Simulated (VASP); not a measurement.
## AlIn2Sb2As: single point with PBE

AlIn2Sb2As:

```
CELL_PARAMETERS angstrom
5.42453 0.00000 0.00000
-2.71226 4.69778 0.00000
0.00000 0.00000 5.92699
ATOMIC_POSITIONS crystal
Al 0.00000 0.00000 0.00000
In 0.33333 0.66667 0.50000
In 0.66667 0.33333 0.50000
Sb 0.33333 0.66667 0.00000
Sb 0.66667 0.33333 0.00000
As 0.00000 0.00000 0.50000
```

The cell was generated, and may not be a known phase.

| Item | Value |
| --- | --- |
| Program | VASP 6.6.1 |
| Task | single point |
| Functional | PBE |
| Potentials or basis | VASP PAW PBE potentials, release 64 (Al, In_d, Sb, As) |
| Cutoff | 520 eV |
| k mesh | 12 × 12 × 6 |
| Occupations | gaussian, width 0.1 eV |
| Spin | no spin polarisation |

```json
{
 "Pressure": "0.0 GPa",
 "Band gap on the k mesh": "zero (bands 22 and 23 overlap by 2.65 eV)"
}
```

Levels at points of the mesh, in eV from the Fermi level:
```csv
k point,band 19,band 20,band 21,band 22,band 23,band 24,band 25,band 26
"(0.00, 0.00, 0.00)",-2.85,-1.85,-1.20,-1.12,-0.60,-0.59,-0.59,0.43
"(0.50, 0.00, 0.00)",-3.10,-2.41,-1.79,0.36,0.83,1.67,2.00,2.58
"(0.00, 0.00, 0.50)",-2.15,-2.15,-1.79,-1.79,-0.56,-0.56,-0.38,-0.22
"(0.50, 0.00, 0.50)",-0.70,-0.30,0.95,1.29,1.90,1.96,2.01,2.14
```

It took 4 min on 1 thread of Intel(R) Xeon(R) 6975P-C (Granite Rapids) (shared host), peak memory 0.51 GiB.

Caveat: spin-orbit coupling is left out, which moves the levels of the heavy elements.
